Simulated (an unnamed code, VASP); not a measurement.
# CsPbCl3: VASP beside the unnamed code

Contents of POSCAR:

```
CsPbCl3
1.0
    5.6050000000      0.0000000000      0.0000000000
    0.0000000000      5.6050000000      0.0000000000
    0.0000000000      0.0000000000      5.6050000000
Pb Cs Cl
1 1 3
Direct
    0.5000000000      0.5000000000      0.5000000000
    0.0000000000      0.0000000000      0.0000000000
    0.5000000000      0.0000000000      0.5000000000
    0.0000000000      0.5000000000      0.5000000000
    0.5000000000      0.5000000000      0.0000000000
```

Contents of INCAR.step1:

```
SYSTEM = CsPbCl3
ALGO = Normal
EDIFF = 1E-4
ENCUT = 600
GGA = PE
ISMEAR = -1
LASPH = .TRUE.
LCHARG = .FALSE.
LREAL = .FALSE.
LWAVE = .TRUE.
NELM = 80
PREC = Accurate
SIGMA = 0.05
```

The input INCAR.step2:

```
SYSTEM = CsPbCl3
ALGO = Normal
EDIFF = 1E-7
EDIFFG = -0.01
ENCUT = 600
IBRION = 2
ISIF = 3
ISMEAR = -1
ISTART = 1
IVDW = 13
LASPH = .TRUE.
LCHARG = .FALSE.
LMIXTAU = .TRUE.
LREAL = .FALSE.
LWAVE = .FALSE.
METAGGA = R2SCAN
NELM = 80
NSW = 60
PREC = Accurate
SIGMA = 0.05
VDW_A1 = 0.51559235
VDW_A2 = 5.77342911
VDW_S6 = 1.0
VDW_S8 = 0.6018749
```

File KPOINTS:

```
k-points
0
G
  5 5 5
  0 0 0
```

Contents of input.yaml:

```yaml
crystal:
  lattice:
    - [5.605, 0.0, 0.0]
    - [0.0, 5.605, 0.0]
    - [0.0, 0.0, 5.605]
  atoms:
    - { symbol: Pb, position: [0.5, 0.5, 0.5] }
    - { symbol: Cs, position: [0.0, 0.0, 0.0] }
    - { symbol: Cl, position: [0.5, 0.0, 0.5] }
    - { symbol: Cl, position: [0.0, 0.5, 0.5] }
    - { symbol: Cl, position: [0.5, 0.5, 0.0] }
hamiltonian:
  xc: r2scan
  pseudopotentials: { kind: paw }
  dispersion: d4
kpoints:
  mp_grid: { grid: [5, 5, 5] }
scf:
  occupations: { method: fermi_dirac, width: 0.05 }
output:
  forces: true
  stress: true
  eigenvalues: true
relax:
  f_tol: 0.01
  max_steps: 40
  cell: { stress_tol: 0.05 }
```

Alike in both runs: task relaxation of cell and atoms; functional r2SCAN; dispersion D4; k mesh 5 × 5 × 5; occupations fermi-dirac, width 0.05 eV; no spin polarisation.

|  | VASP | unnamed code |
| --- | --- | --- |
| version | VASP 6.6.1 | unnamed code |
| potentials or method | VASP PAW PBE potentials, release 64 (Pb_d, Cs_sv, Cl) | unnamed-code PAW |
| plane-wave cutoff (eV) | 600 | 500 |
| valence electrons in the cell | 44 | 44 |

VASP gave:

```
gap on the k mesh at the Fermi level, each at its own relaxed structure (eV)  : 3.38
relaxed volume (Å³/atom)                                                      : 36.12
relaxed length of the cell vector where the two differ most in proportion (Å) : 5.652
```

**Question.** Which values does the unnamed code return?

**Answer.** gap on the k mesh at the Fermi level, each at its own relaxed structure (eV): 3.36; relaxed volume (Å³/atom): 36.09; relaxed length of the cell vector where the two differ most in proportion (Å): 5.651.

VASP's potentials were made for PBE, not for r2SCAN.

Spin-orbit coupling is off throughout. Noted on the unnamed code's run: odd divisions of the mesh miss points on the zone boundary, where band edges often lie, so the gap on the mesh can be too wide; the plane-wave basis is chosen anew once the cell has moved, so the energies of steps on either side of that aren't comparable.

How long it took:

- unnamed code: 18 s of wall time on 2 threads of an Arm Neoverse V2, started by `dft run input.yaml --threads 2 --pin off --max-ram 5632MiB --backend cpu --events-out ev --progress --plain --runs-dir out`.

Each time is that of a single run on a host shared with other jobs, which can slow it. The unnamed code's time covers its whole relaxation, of 4 steps. The unnamed code was a development build.
